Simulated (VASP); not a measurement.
Set up this calculation in VASP 6.6.1, as the native input.

```yaml
Task: single point
Functional: PBEsol
Potentials_or_basis: VASP PAW PBE potentials, release 64 (W_sv, Se)
Cutoff: 520 eV
k_mesh: 12 × 12 × 2
Occupations: gaussian, width 0.05 eV
Spin: no spin polarisation
Dipole_correction: no
Further_INCAR_settings: ALGO = Normal; EDIFF = 1e-06; NBANDS = 20
```

The structure of WSe2 lies in POSCAR:

```
WSe2
1.0
    3.3179375931      0.0000000000      0.0000000000
   -1.6589687966      2.8734182438      0.0000000000
    0.0000000000      0.0000000000     16.6581424200
W Se
1 2
Direct
    0.0044848718      0.0089697437      0.0000000000
    0.3281130700      0.6562261399      0.0997865200
    0.3281130700      0.6562261399      0.9002134800
```

This cell differs from its parent crystal: atoms displaced along a vibrational mode.

One way to write it, as run:

INCAR

```
  PREC = Accurate
  ENCUT = 520
  EDIFF = 1E-6
  ISMEAR = 0
  SIGMA = 0.05
  LREAL = False
  LASPH = True
  NELM = 100
  ALGO = Normal
  ISIF = 2
  LWAVE = False
  LCHARG = True
  GGA = PS
  LELF = True
  LVHAR = True
  NBANDS = 20
```

KPOINTS

```
Automatic mesh
0
Gamma
  12 12 2
```

Potentials or basis: VASP PAW PBE potentials, release 64 (W_sv, Se).

Launch:

```bash
$ cat potpaw_PBE.64/W_sv/POTCAR potpaw_PBE.64/Se/POTCAR > POTCAR
$ mpirun -np 1 vasp_std > vasp.out
```

It gave:

```json
{"Largest force": "1.036 eV/Å", "Band gap on the k mesh": "1.51 eV"}
```

Caveat: the cell differs from its parent crystal (atoms displaced along a vibrational mode); there is no dipole correction, which matters where the two faces differ; the PAW data sets were made with another functional, which shifts forces and pressure a little; spin-orbit coupling is left out, which moves the levels of the heavy elements.

Wall time 12 min on 1 thread of AMD EPYC 7R13 (shared host), peak memory 0.48 GiB.
